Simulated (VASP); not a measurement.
# Al2P3 in VASP: notebook

The runs below take Al2P3 through single point, with PBE.

All numbers are computed with VASP 6.6.1; they aren't measurements. Logs are shortened: lines on timing, memory, paths and dates and some standing lists are left out, and cuts for length are marked.

## (1) The cell of the first run

It takes space group C2/m (No. 12, monoclinic). Conventional cell: a = 6.758 Å, b = 3.437 Å, c = 7.444 Å, α = 90.00°, β = 103.99°, γ = 90.00°. Al (site symmetry m) has 6 P at 2.42 to 2.66 Å within 3.2 Å. P (site symmetry 2/m) has 6 Al at 2.49 to 2.66 Å and 6 P at 3.42 to 3.44 Å within 3.5 Å. Within 3.1 Å of P (site symmetry m) lie 2 P at 2.32 Å and 3 Al at 2.42 to 2.64 Å.

## (2) Single point, PBE

Contents of INCAR:

```
PREC = Accurate ; ENCUT = 520
EDIFF = 1E-6 ; ISMEAR = 0
SIGMA = 0.1 ; LREAL = False
LASPH = True ; NELM = 60
ALGO = Normal ; ISIF = 2
LWAVE = False ; LCHARG = False
GGA = PE ; NBANDS = 18
```

Contents of KPOINTS:

```
regular mesh
0
Gamma
  12 12 6
```

Contents of POSCAR:

```
Al2P3
1.0
    3.3792393053     -1.7186885484      0.0019711575
    3.3792393053      1.7186885484      0.0019711575
   -1.8036523474      0.0000000000      7.2225502362
Al P
2 3
Direct
    0.3857601000      0.3857601000      0.1950472530
    0.6142399000      0.6142399000      0.8049527470
    0.0000000000      0.0000000000      0.0000000000
    0.2712316338      0.2712316338      0.6080658202
    0.7287683662      0.7287683662      0.3919341798
```

Potentials or basis: VASP PAW PBE potentials, release 64 (Al, P).

Launch:

```bash
$ cat potpaw_PBE.64/Al/POTCAR potpaw_PBE.64/P/POTCAR > POTCAR
$ mpirun -np 1 vasp_std > vasp.out
```

OUTCAR:

```text
PREC = Accurate
   ENCUT = 520
   EDIFF = 1E-6
   ISMEAR = 0
   LREAL = False
   LASPH = True
   NELM = 60
   ISIF = 2
   GGA = PE

 ion  position               nearest neighbor table
   1  0.386  0.386  0.195-   5 2.42   3 2.49   3 2.49   5 2.64   5 2.64   3 2.66
   2  0.614  0.614  0.805-   4 2.42   3 2.49   3 2.49   4 2.64   4 2.64   3 2.66
   3  0.000  0.000  0.000-   2 2.49   2 2.49   1 2.49   1 2.49   1 2.66   2 2.66
   4  0.271  0.271  0.608-   5 2.32   5 2.32   2 2.42   2 2.64   2 2.64
   5  0.729  0.729  0.392-   4 2.32   4 2.32   1 2.42   1 2.64   1 2.64

  LATTYP: Found a base centered monoclinic cell.
 ALAT       =     6.7584797604
 B/A-ratio  =     0.5086021145
 C/A-ratio  =     1.1014833818
 COS(beta)  =    -0.2417186547

  Lattice vectors:

 A1 = (   3.3792393053,  -1.7186885484,   0.0019711575)
 A2 = (   3.3792393053,   1.7186885484,   0.0019711575)
 A3 = (  -1.8036523474,   0.0000000000,   7.2225502362)

Analysis of symmetry for initial positions (statically):
=====================================================================
 Subroutine PRICEL returns:
 Original cell was already a primitive cell.

 Routine SETGRP: Setting up the symmetry group for a
 base centered monoclinic supercell.

 Subroutine GETGRP returns: Found  4 space group operations
 (whereof  4 operations were pure point group operations)
 out of a pool of  4 trial point group operations.

The static configuration has the point symmetry C_2h.

Analysis of symmetry for dynamics (positions and initial velocities):
=====================================================================
 Subroutine PRICEL returns:
 Original cell was already a primitive cell.

 Routine SETGRP: Setting up the symmetry group for a
 base centered monoclinic supercell.

 Subroutine GETGRP returns: Found  4 space group operations
 (whereof  4 operations were pure point group operations)
 out of a pool of  4 trial point group operations.

The dynamic configuration has the point symmetry C_2h.

 Subroutine INISYM returns: Found  4 space group operations
 (whereof  4 operations are pure point group operations),
 and found     1 'primitive' translations

----------------------------------------------------------------------------------------

                                     Primitive cell

  volume of cell :      83.9073
[... 95 lines left out ...]
   EDIFF  = 0.1E-05   stopping-criterion for ELM
   LREAL  =      F    real-space projection
   EDIFFG = 0.1E-04   stopping-criterion for IOM
   NSW    =      0    number of steps for IOM
   IBRION =     -1    ionic relax: 0-MD 1-quasi-New 2-CG
   NFREE  =      0    steps in history (QN), initial steepest desc. (CG)
   ISIF   =      2    stress and relaxation
   ISYM   =      2    0-nonsym 1-usesym 2-fastsym
   POTIM  = 0.5000    time-step for ionic-motion
   TEBEG  =    0.0;   TEEND  =   0.0 temperature during run
   PSTRESS=    0.0 pullay stress
   NELECT =      21.0000    total number of electrons
   NUPDOWN=      -1.0000    fix difference up-down
   EMIN   =  10.00;   EMAX   =-10.00  energy-range for DOS
   EFERMI =   0.00;   METHOD = LEGACY
   ISMEAR =     0;   SIGMA  =   0.10  broadening in eV -4-tet -1-fermi 0-gaus
   EFERMI_NEDOS =   21; number of points for ismear=-14 and -15
   IALGO  =     38    algorithm
   IMIX   =      4    mixing-type and parameters
     AMIX     =   0.40;   BMIX     =  1.00
     AMIX_MAG =   1.60;   BMIX_MAG =  1.00
  volume/ion in A,a.u.               =      16.78       113.25
  Fermi-wavevector in a.u.,A,eV,Ry     =   1.031687  1.949606 14.481742  1.064378
  Thomas-Fermi vector in A             =   2.165847
   LORBIT       =      0    0 simple, 1 ext, 2 COOP (PROOUT), +10 PAW based schemes
   GGA     = PE    functional components
   LHFCALC =     F    Hartree Fock is set to
   AEXX    =    0.0000 exact exchange contribution
   IVDW    =     0    specifies the selected vdW correction
   LEPSILON=     F    determine dielectric tensor
   LRPA    =     F    only Hartree local field effects (RPA)
 non-spin polarized calculation
 Gauss-broadening in eV      SIGMA  =   0.10
  energy-cutoff  :      520.00
  volume of cell :       83.91
 maximum number of plane-waves:      2284
   NGX = 15   NGY = 15   NGZ = 27

 number of electron      21.0000002 magnetization

 Free energy of the ion-electron system (eV)
  ---------------------------------------------------
  ext. energy  EPLUGINS =         0.00000000
  ---------------------------------------------------
  free energy    TOTEN  =       -24.62196751 eV

  energy without entropy =      -24.61849614  energy(sigma->0) =      -24.62023182

 E-fermi :   7.8127     XC(G=0): -10.3381

 val. band max:        7.7977355601   @ k =   0.5000   0.5000   0.3333
 cond. band min:       7.8181740967   @ k =  -0.2500  -0.4167   0.3333
 fundamental gap:      0.0204385367
 Fermi energy:         7.8126991334

 k-point     1 :       0.0000    0.0000    0.0000
  band No.  band energies     occupation
      1      -6.6365      2.00000
      2      -4.4446      2.00000
      3      -2.7905      2.00000
      4       3.7343      2.00000
      5       3.8065      2.00000
      6       5.0234      2.00000
[... 481 lines left out ...]
      5       1.6429      2.00000
      6       1.9245      2.00000
[... 10 lines left out ...]
     17      13.3025      0.00000
     18      14.4032      0.00000

 [... further k-points ...]

------------------------ aborting loop because EDIFF is reached ----------------------------------------

  FORCE on cell =-STRESS in cart. coord.  units (eV):
  Direction    XX          YY          ZZ          XY          YZ          ZX
  --------------------------------------------------------------------------------------
  -------------------------------------------------------------------------------------
  Total       -0.0313423     -0.0897554     -0.0793618      0.0000000      0.0000000      0.0047605
  in kB       -0.5984688     -1.7138428     -1.5153821      0.0000000      0.0000000      0.0908991
  external PRESSURE =      -1.2758979 kB  Pullay stress =       0.0000000 kB

 VOLUME and BASIS-vectors are now :
 -----------------------------------------------------------------------------
  energy-cutoff  :      520.00
  volume of cell :       83.91
      direct lattice vectors                 reciprocal lattice vectors
     3.379239305 -1.718688548  0.001971158     0.147940744 -0.290919492  0.036944523
     3.379239305  1.718688548  0.001971158     0.147940744  0.290919492  0.036944523
    -1.803652347  0.000000000  7.222550236    -0.000080751  0.000000000  0.138435085

 POSITION                                       TOTAL-FORCE (eV/Angst)
 -----------------------------------------------------------------------------------
      2.25535      0.00000      1.41026         0.001620      0.000000      0.005904
      2.69947      0.00000      5.81623        -0.001620      0.000000     -0.005904
      0.00000      0.00000      0.00000        -0.000000      0.000000     -0.000000
      0.73637      0.00000      4.39286         0.000671      0.000000     -0.022819
      4.21845      0.00000      2.83364        -0.000671      0.000000      0.022819
 -----------------------------------------------------------------------------------
    total drift:                               -0.000000      0.000000      0.000000

  FREE ENERGIE OF THE ION-ELECTRON SYSTEM (eV)
  ---------------------------------------------------
  free  energy   TOTEN  =       -24.6219675074 eV

  energy  without entropy=      -24.6184961412  energy(sigma->0) =      -24.62023182
```

OSZICAR:

```text
N       E                     dE             d eps       ncg     rms          rms(c)
DAV:   1     0.475600217265E+02    0.47560E+02   -0.81792E+03  8712   0.945E+02
DAV:   2    -0.215364656575E+02   -0.69096E+02   -0.66634E+02 11496   0.145E+02
DAV:   3    -0.249526546797E+02   -0.34162E+01   -0.33874E+01 11320   0.308E+01
DAV:   4    -0.249869523818E+02   -0.34298E-01   -0.34266E-01 11550   0.373E+00
DAV:   5    -0.249874233157E+02   -0.47093E-03   -0.47088E-03 11490   0.431E-01    0.744E+00
DAV:   6    -0.246583499591E+02    0.32907E+00   -0.57705E-01 11048   0.371E+00    0.455E+00
DAV:   7    -0.246263142651E+02    0.32036E-01   -0.42371E-01  9960   0.288E+00    0.141E+00
DAV:   8    -0.246222320995E+02    0.40822E-02   -0.27618E-02 10194   0.855E-01    0.437E-01
DAV:   9    -0.246219601324E+02    0.27197E-03   -0.42620E-03 11410   0.350E-01    0.104E-01
DAV:  10    -0.246219392304E+02    0.20902E-04   -0.51920E-04 10236   0.115E-01    0.557E-02
DAV:  11    -0.246219627175E+02   -0.23487E-04   -0.54349E-05 11398   0.428E-02    0.188E-02
DAV:  12    -0.246219669953E+02   -0.42778E-05   -0.10046E-05 10992   0.182E-02    0.764E-03
DAV:  13    -0.246219675074E+02   -0.51208E-06   -0.16149E-06  5844   0.767E-03
   1 F= -.24621968E+02 E0= -.24620232E+02  d E =-.347137E-02
```

It took 12 min on 1 thread of AMD EPYC 7R13, shared host; peak memory 0.38 GiB.

Results:

```
Free energy            : -24.6220 eV
Pressure               : -0.1 GPa
Largest force          : 0.023 eV/Å
Band gap on the k mesh : zero (an odd number of electrons rules out a gap without spin polarisation)
```

Forces in eV/Å, atoms in the order of the input:
```
Al   0.002  0.000  0.006
Al  -0.002  0.000 -0.006
P    0.000  0.000  0.000
P    0.001  0.000 -0.023
P   -0.001  0.000  0.023
```

Stress tensor (GPa, compression positive):
```
-0.06  0.00  0.01
 0.00 -0.17  0.00
 0.01  0.00 -0.15
```

Caveat: an odd number of electrons without spin polarisation forces a metal; a magnetic or distorted state may lie lower.

## (3) Single point, PBE

Contents of INCAR:

```
PREC = Accurate
ENCUT = 520
EDIFF = 1E-6
ISMEAR = 0
SIGMA = 0.1
LREAL = False
LASPH = True
NELM = 80
ALGO = Normal
ISIF = 2
LWAVE = False
LCHARG = False
GGA = PE
NBANDS = 18
```

Contents of KPOINTS:

```
regular mesh
0
Gamma
  8 8 8
```

Contents of POSCAR:

```
Al2P3
1.0
   -1.7149171497      2.9718876948     -0.0001915383
   -3.7829509726     -0.2022503335      0.1016287965
   -2.0293876040      0.8101401254      7.2791454461
Al P
2 3
Direct
    0.6140859095      0.5764095479      0.1953188599
    0.3854663737      0.4239435417      0.8050654452
    0.0009195393     -0.0014899666     -0.0003518361
    0.7284302256      0.9352193996      0.6079751646
    0.2710979519      0.0659174774      0.3919923663
```

Potentials or basis: VASP PAW PBE potentials, release 64 (Al, P).

Launch:

```bash
$ cat potpaw_PBE.64/Al/POTCAR potpaw_PBE.64/P/POTCAR > POTCAR
$ mpirun -np 1 vasp_std > vasp.out
```

Wall time 15 min (1 thread of AMD EPYC 7R13, shared host); peak memory 0.4 GiB.

The run converged. Its results:

- Free energy: -24.6277 eV
- Pressure: -0.1 GPa
- Largest force: 0.029 eV/Å
- Band gap on the k mesh: zero (an odd number of electrons rules out a gap without spin polarisation)

Forces on the atoms (eV/Å):
```
Al   0.000  0.000 -0.003
Al  -0.001  0.000  0.003
P    0.001  0.000  0.000
P   -0.001  0.000 -0.029
P    0.001  0.000  0.029
```

Stress tensor (GPa, compression positive):
```
-0.07  0.05 -0.02
 0.05 -0.13 -0.01
-0.02 -0.01 -0.10
```

Levels at points of the mesh, in eV from the Fermi level:
```
           k point  band 6  band 7  band 8  band 9  band 10  band 11  band 12  band 13  band 14  band 15
(0.00, 0.00, 0.00)   -2.80   -2.36   -1.53   -0.59    -0.53     1.42     2.01     2.13     2.25     3.76
(0.50, 0.00, 0.00)   -6.17   -3.58   -3.04   -2.52    -2.28    -1.24     0.05     1.16     3.10     3.24
(0.00, 0.50, 0.00)   -5.18   -3.48   -3.36   -3.02    -1.88     0.36     1.08     1.69     3.76     3.99
(0.50, 0.50, 0.00)   -4.91   -4.08   -3.78   -3.20    -1.88    -1.31     0.38     0.57     1.62     3.51
(0.00, 0.00, 0.50)   -2.44   -1.80   -0.64   -0.46    -0.20     0.56     1.83     1.83     2.45     3.23
(0.50, 0.00, 0.50)   -4.91   -4.08   -3.78   -3.20    -1.88    -1.31     0.38     0.57     1.62     3.51
(0.00, 0.50, 0.50)   -5.57   -3.58   -2.97   -1.43    -1.28    -0.74     0.66     0.75     2.14     4.64
(0.50, 0.50, 0.50)   -6.17   -3.58   -3.04   -2.52    -2.28    -1.24     0.05     1.16     3.10     3.24
```

Caveat: an odd number of electrons without spin polarisation forces a metal; a magnetic or distorted state may lie lower.

The gap in the log of VASP goes by the Fermi energy; the results here count the filled bands.